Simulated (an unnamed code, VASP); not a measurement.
ZrB2 in VASP and in the unnamed code

```
CELL_PARAMETERS angstrom
3.13280 0.00000 0.00000
-1.56640 2.71308 0.00000
0.00000 0.00000 3.48999
ATOMIC_POSITIONS crystal
Zr 0.00000 0.00000 0.00000
B 0.33333 0.66667 0.50000
B 0.66667 0.33333 0.50000
```

Alike in both runs: functional LDA; k mesh 11 × 11 × 9; occupations fermi-dirac, width 0.1 eV; no spin polarisation.

The unnamed code relaxed the structure, and its values are those at the end. VASP's run is a single point on that final structure, the one shown.

|  | VASP | unnamed code |
| --- | --- | --- |
| version | VASP 6.6.1 | unnamed code |
| potentials or method | VASP PAW LDA potentials, release 64 (Zr_sv, B), cutoff 520 eV | PAW plane waves |
| valence electrons in the cell | 18 | 18 |

The unnamed code gave:

```
gap on the k mesh at the Fermi level (eV) : none
pressure (GPa)                            : 0.0
```

Which values does VASP return?

gap on the k mesh at the Fermi level (eV): none; pressure (GPa): 0.4.

LDA's correlation is that of Perdew and Zunger in VASP and of Perdew and Wang (1992) in the unnamed code. A gap of «none» marks a metal or a gap that the smearing closes.

How long it took:

- unnamed code: 5.9 s of wall time on 2 threads of an Arm Neoverse V2, started by `dft run input.yaml --threads 2 --pin off --max-ram 5632MiB --backend cpu --events-out ev --progress --plain --runs-dir out`.

Each run was timed once on a host shared with other jobs, which can slow it. The unnamed code's time covers its whole relaxation, of 6 steps. The unnamed code was a development build.
